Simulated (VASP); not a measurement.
# GeMo (Fm-3m) in VASP: notebook

The runs below take GeMo through single point, with PBE.

Program: VASP 6.6.1. These are calculated values, not measurements. Logs are shortened: lines on timing, memory, paths and dates and some standing lists are left out, and cuts for length are marked.

### 1 The cell of the first run

It takes space group Fm-3m (No. 225, cubic). The conventional cell has a = 5.139 Å, b = 5.139 Å, c = 5.139 Å, α = 90.00°, β = 90.00°, γ = 90.00°. Ge (site symmetry m-3m) has 6 Mo at 2.57 Å within 3.4 Å. Within 3.4 Å of Mo (site symmetry m-3m) lie 6 Ge at 2.57 Å.

The cell was generated, and may not be a known phase.

### 2 Single point, PBE, collinear spin

Contents of INCAR:

```
PREC = Accurate ; ENCUT = 500
EDIFF = 1E-6 ; ISMEAR = 0
SIGMA = 0.1 ; LREAL = F
LASPH = T ; NELM = 200
ALGO = Normal ; ISIF = 2
LWAVE = F ; LCHARG = T
ISPIN = 2 ; MAGMOM = 0 1
LORBIT = 11 ; LMAXMIX = 4
GGA = PE ; LELF = T
LVHAR = T ; NBANDS = 25
GGA_COMPAT = F
```

Contents of KPOINTS:

```
Automatic mesh
0
Gamma
  6 6 6
```

Contents of POSCAR:

```
GeMo
1.0
    0.0000000000      2.5695230630      2.5695230630
    2.5695230630      0.0000000000      2.5695230630
    2.5695230630      2.5695230630      0.0000000000
Ge Mo
1 1
Direct
    0.0000000000      0.0000000000      0.0000000000
    0.5000000000      0.5000000000      0.5000000000
```

Potentials or basis: VASP PAW PBE potentials, release 64 (Ge_d, Mo_sv).

The run is started by

```
$ cat potpaw_PBE.64/Ge_d/POTCAR potpaw_PBE.64/Mo_sv/POTCAR > POTCAR
$ mpirun -np 1 vasp_std > vasp.out
```

OUTCAR:

```text
PREC = Accurate
   ENCUT = 500
   EDIFF = 1E-6
   ISMEAR = 0
   LREAL = F
   LASPH = T
   NELM = 200
   ISIF = 2
   ISPIN = 2
   LORBIT = 11
   GGA = PE

 ion  position               nearest neighbor table
   1  0.000  0.000  0.000-   2 2.57   2 2.57   2 2.57   2 2.57   2 2.57   2 2.57
   2  0.500  0.500  0.500-   1 2.57   1 2.57   1 2.57   1 2.57   1 2.57   1 2.57

  LATTYP: Found a face centered cubic cell.
 ALAT       =     5.1390461260

  Lattice vectors:

 A1 = (   0.0000000000,   2.5695230630,   2.5695230630)
 A2 = (   2.5695230630,   0.0000000000,   2.5695230630)
 A3 = (   2.5695230630,   2.5695230630,   0.0000000000)

Analysis of symmetry for initial positions (statically):
=====================================================================
 Subroutine PRICEL returns:
 Original cell was already a primitive cell.

 Routine SETGRP: Setting up the symmetry group for a
 face centered cubic supercell.

 Subroutine GETGRP returns: Found 48 space group operations
 (whereof 48 operations were pure point group operations)
 out of a pool of 48 trial point group operations.

The static configuration has the point symmetry O_h .

Analysis of symmetry for dynamics (positions and initial velocities):
=====================================================================
 Subroutine PRICEL returns:
 Original cell was already a primitive cell.

 Routine SETGRP: Setting up the symmetry group for a
 face centered cubic supercell.

 Subroutine GETGRP returns: Found 48 space group operations
 (whereof 48 operations were pure point group operations)
 out of a pool of 48 trial point group operations.

The dynamic configuration has the point symmetry O_h .

Analysis of structural, dynamic, and magnetic symmetry:
=====================================================================
 Subroutine PRICEL returns:
 Original cell was already a primitive cell.

 Routine SETGRP: Setting up the symmetry group for a
 face centered cubic supercell.

 Subroutine GETGRP returns: Found 48 space group operations
 (whereof 48 operations were pure point group operations)
 out of a pool of 48 trial point group operations.

The overall configuration has the point symmetry O_h .

 Subroutine INISYM returns: Found 48 space group operations
 (whereof 48 operations are pure point group operations),
 and found     1 'primitive' translations

----------------------------------------------------------------------------------------

                                     Primitive cell

  volume of cell :      33.9303

  direct lattice vectors                    reciprocal lattice vectors
     0.000000000  2.569523063  2.569523063    -0.194588641  0.194588641  0.194588641
     2.569523063  0.000000000  2.569523063     0.194588641 -0.194588641  0.194588641
     2.569523063  2.569523063  0.000000000     0.194588641  0.194588641 -0.194588641

  length of vectors
     3.633854365  3.633854365  3.633854365     0.337037412  0.337037412  0.337037412

  position of ions in fractional coordinates (direct lattice)
     0.000000000  0.000000000  0.000000000
     0.500000000  0.500000000  0.500000000

  ion indices of the primitive-cell ions
   primitive index   ion index
                 1           1
                 2           2

----------------------------------------------------------------------------------------

 KPOINTS: Automatic mesh

Automatic generation of k-mesh.
 Grid dimensions read from file:
 generate k-points for:    6    6    6

 Generating k-lattice:

  Cartesian coordinates                     Fractional coordinates (reciprocal lattice)
    -0.032431440  0.032431440  0.032431440     0.166666667  0.000000000  0.000000000
     0.032431440 -0.032431440  0.032431440     0.000000000  0.166666667  0.000000000
     0.032431440  0.032431440 -0.032431440     0.000000000  0.000000000  0.166666667

  Length of vectors
     0.056172902  0.056172902  0.056172902

  Shift w.r.t. Gamma in fractional coordinates (k-lattice)
     0.000000000  0.000000000  0.000000000

 Subroutine IBZKPT returns following result:
 ===========================================

 Found     16 irreducible k-points:

 Following reciprocal coordinates:
            Coordinates               Weight
  0.000000  0.000000  0.000000      1.000000
  0.166667  0.000000  0.000000      8.000000
  0.333333  0.000000  0.000000      8.000000
  0.500000  0.000000  0.000000      4.000000
  0.166667  0.166667  0.000000      6.000000
  0.333333  0.166667  0.000000     24.000000
[... 8 lines left out ...]
 -0.333333  0.333333  0.166667     24.000000
 -0.333333  0.500000  0.166667     12.000000
   k-points           NKPTS =     16   k-points in BZ     NKDIM =     16   number of bands    NBANDS=     25
   number of dos      NEDOS =    301   number of ions     NIONS =      2
   total plane-waves  NPLWV =  21952
   dimension x,y,z NGX =    28 NGY =   28 NGZ =   28
   dimension x,y,z NGXF=    56 NGYF=   56 NGZF=   56
   ions per type =               1   1
   NGX,Y,Z   is equivalent  to a cutoff of  12.81, 12.81, 12.81 a.u.
   NGXF,Y,Z  is equivalent  to a cutoff of  25.62, 25.62, 25.62 a.u.
 SYSTEM =  unknown system
   PREC   = accura    normal or accurate (medium, high low for compatibility)
   ISTART =      0    job   : 0-new  1-cont  2-samecut
   ICHARG =      2    charge: 1-file 2-atom 10-const
   ISPIN  =      2    spin polarized calculation?
   LNONCOLLINEAR =      F non collinear calculations
   LSORBIT =      F    spin-orbit coupling
   LASPH  =      T    aspherical Exc in radial PAW
   ENCUT  =  500.0 eV  36.75 Ry    6.06 a.u.   6.63  6.63  6.63*2*pi/ulx,y,z
   NELM   =    200;   NELMIN=  2; NELMDL= -5     # of ELM steps
   EDIFF  = 0.1E-05   stopping-criterion for ELM
   LREAL  =      F    real-space projection
[... 7 lines left out ...]
   TEBEG  =    0.0;   TEEND  =   0.0 temperature during run
   PSTRESS=    0.0 pullay stress
   NELECT =      28.0000    total number of electrons
   NUPDOWN=      -1.0000    fix difference up-down
   EMIN   =  10.00;   EMAX   =-10.00  energy-range for DOS
   EFERMI =   0.00;   METHOD = LEGACY
   ISMEAR =     0;   SIGMA  =   0.10  broadening in eV -4-tet -1-fermi 0-gaus
   EFERMI_NEDOS =   21; number of points for ismear=-14 and -15
   IALGO  =     38    algorithm
   IMIX   =      4    mixing-type and parameters
     AMIX     =   0.40;   BMIX     =  1.00
     AMIX_MAG =   1.60;   BMIX_MAG =  1.00
  volume/ion in A,a.u.               =      16.97       114.49
  Fermi-wavevector in a.u.,A,eV,Ry     =   1.535554  2.901776 32.081517  2.357925
  Thomas-Fermi vector in A             =   2.642326
   LORBIT       =     11    0 simple, 1 ext, 2 COOP (PROOUT), +10 PAW based schemes
   GGA     = PE    functional components
   LHFCALC =     F    Hartree Fock is set to
   AEXX    =    0.0000 exact exchange contribution
   IVDW    =     0    specifies the selected vdW correction
   LEPSILON=     F    determine dielectric tensor
   LRPA    =     F    only Hartree local field effects (RPA)
 spin polarized calculation
 Gauss-broadening in eV      SIGMA  =   0.10
  energy-cutoff  :      500.00
  volume of cell :       33.93
 maximum number of plane-waves:       881
 NGX is ok and might be reduce to    28

 number of electron      27.9999987 magnetization       0.0005402

 Free energy of the ion-electron system (eV)
  ---------------------------------------------------
  ext. energy  EPLUGINS =         0.00000000
  ---------------------------------------------------
  free energy    TOTEN  =       -14.55410839 eV

  energy without entropy =      -14.53856319  energy(sigma->0) =      -14.54633579

 E-fermi :   9.4854     XC(G=0): -12.2807

 val. band max:        9.4833334141   @ k =   0.5000   0.5000   0.0000
 cond. band min:       9.5627708172   @ k =  -0.3333   0.3333   0.0000
 fundamental gap:      0.0794374031
 Fermi energy:         9.4854284281

 spin component 1

 k-point     1 :       0.0000    0.0000    0.0000
  band No.  band energies     occupation
      1     -51.5909      1.00000
      2     -25.6735      1.00000
      3     -25.6735      1.00000
      4     -25.6735      1.00000
      5     -14.9521      1.00000
      6     -14.9521      1.00000
[... 17 lines left out ...]
     24      25.6568      0.00000
     25      25.6568      0.00000

 k-point     2 :       0.1667    0.0000    0.0000
  band No.  band energies     occupation
      1     -51.5886      1.00000
      2     -25.7065      1.00000
      3     -25.6798      1.00000
      4     -25.6798      1.00000
      5     -14.9421      1.00000
      6     -14.9421      1.00000
[... 384 lines left out ...]
 k-point    16 :      -0.3333    0.5000    0.1667
  band No.  band energies     occupation
      1     -51.5786      1.00000
      2     -25.7704      1.00000
      3     -25.7368      1.00000
      4     -25.7261      1.00000
      5     -14.9425      1.00000
      6     -14.9251      1.00000
[... 17 lines left out ...]
     24      26.5643      0.00000
     25      27.6634      0.00000
 Fermi energy:         9.4854284281

 spin component 2

 k-point     1 :       0.0000    0.0000    0.0000
  band No.  band energies     occupation
      1     -51.5906      1.00000
      2     -25.6731      1.00000
      3     -25.6731      1.00000
      4     -25.6731      1.00000
      5     -14.9521      1.00000
      6     -14.9521      1.00000
[... 17 lines left out ...]
     24      25.6570      0.00000
     25      25.6570      0.00000

 k-point     2 :       0.1667    0.0000    0.0000
  band No.  band energies     occupation
      1     -51.5882      1.00000
      2     -25.7061      1.00000
      3     -25.6794      1.00000
      4     -25.6794      1.00000
      5     -14.9421      1.00000
      6     -14.9421      1.00000
[... 384 lines left out ...]
 k-point    16 :      -0.3333    0.5000    0.1667
  band No.  band energies     occupation
      1     -51.5783      1.00000
      2     -25.7700      1.00000
      3     -25.7364      1.00000
      4     -25.7257      1.00000
      5     -14.9425      1.00000
      6     -14.9251      1.00000
[... 17 lines left out ...]
     24      26.5645      0.00000
     25      27.6634      0.00000

------------------------ aborting loop because EDIFF is reached ----------------------------------------

  FORCE on cell =-STRESS in cart. coord.  units (eV):
  Direction    XX          YY          ZZ          XY          YZ          ZX
  --------------------------------------------------------------------------------------
  -------------------------------------------------------------------------------------
  Total        0.0596003      0.0596003      0.0596003      0.0000000      0.0000000     -0.0000000
  in kB        2.8143080      2.8143080      2.8143080      0.0000000      0.0000000     -0.0000000
  external PRESSURE =       2.8143080 kB  Pullay stress =       0.0000000 kB

 VOLUME and BASIS-vectors are now :
 -----------------------------------------------------------------------------
  energy-cutoff  :      500.00
  volume of cell :       33.93
      direct lattice vectors                 reciprocal lattice vectors
     0.000000000  2.569523063  2.569523063    -0.194588641  0.194588641  0.194588641
     2.569523063  0.000000000  2.569523063     0.194588641 -0.194588641  0.194588641
     2.569523063  2.569523063  0.000000000     0.194588641  0.194588641 -0.194588641

 POSITION                                       TOTAL-FORCE (eV/Angst)
 -----------------------------------------------------------------------------------
      0.00000      0.00000      0.00000         0.000000      0.000000      0.000000
      2.56952      2.56952      2.56952        -0.000000     -0.000000     -0.000000
 -----------------------------------------------------------------------------------
    total drift:                                0.000000      0.000000      0.000000

  FREE ENERGIE OF THE ION-ELECTRON SYSTEM (eV)
  ---------------------------------------------------
  free  energy   TOTEN  =       -14.5541083935 eV

  energy  without entropy=      -14.5385631865  energy(sigma->0) =      -14.54633579

 total charge

# of ion       s       p       d       tot
------------------------------------------
    1        1.143   1.341  10.079  12.562
    2        2.226   6.121   4.067  12.414
--------------------------------------------------
tot          3.369   7.462  14.145  24.976

 magnetization (x)

# of ion       s       p       d       tot
------------------------------------------
    1        0.000  -0.000   0.000   0.000
    2        0.000  -0.000   0.000   0.000
--------------------------------------------------
tot          0.000  -0.000   0.000   0.000
```

Wall time 43 s (1 thread of Intel Xeon 8481C, shared host); peak memory 0.18 GiB.

Results:

| Property | Result |
| --- | --- |
| Free energy | -14.5541 eV |
| Pressure | 0.3 GPa |
| Band gap on the k mesh | zero (filled and empty bands overlap) |
| Net moment | 0.00 μB per cell |
| Valence electrons inside the program's atomic spheres | Ge 12.56; Mo 12.41 |

### 3 Single point, PBE

Contents of INCAR:

```
SYSTEM = GeMo
  ALGO = Normal
  EDIFF = 1E-6
  ENCUT = 500
  GGA = PE
  GGA_COMPAT = .FALSE.
  ISIF = 2
  ISMEAR = 0
  LASPH = .TRUE.
  LCHARG = .FALSE.
  LREAL = .FALSE.
  LWAVE = .FALSE.
  NBANDS = 21
  NELM = 120
  PREC = Accurate
  SIGMA = 0.1
```

Contents of KPOINTS:

```
k-points
0
G
  6 6 6
  0 0 0
```

POSCAR is that of step 2.

Potentials or basis: VASP PAW PBE potentials, release 64 (Ge_d, Mo_sv).

The run is started by

```
$ cat potpaw_PBE.64/Ge_d/POTCAR potpaw_PBE.64/Mo_sv/POTCAR > POTCAR
$ mpirun -np 1 vasp_std > vasp.out
```

Run time: 12 s. Hardware: 1 thread of Intel Xeon 8481C, shared host; peak memory 0.16 GiB.

The run converged. Its results:

```yaml
Free_energy: -14.5541 eV
Pressure: 0.2 GPa
Band_gap_on_the_k_mesh: zero (bands 14 and 15 overlap by 1.69 eV)
```

Levels at points of the mesh, in eV from the Fermi level:
| k point | band 12 | band 13 | band 14 | band 15 | band 16 | band 17 |
| --- | --- | --- | --- | --- | --- | --- |
| (0.00, 0.00, 0.00) | -1.47 | -1.47 | -0.87 | -0.87 | 2.74 | 2.74 |
| (0.50, 0.00, 0.00) | -3.46 | -3.46 | 0.33 | 0.33 | 1.54 | 5.00 |
| (0.50, 0.50, 0.00) | -3.08 | -0.04 | 0.00 | 0.00 | 0.89 | 0.89 |

The gap in the log of VASP goes by the Fermi energy; the results here count the filled bands.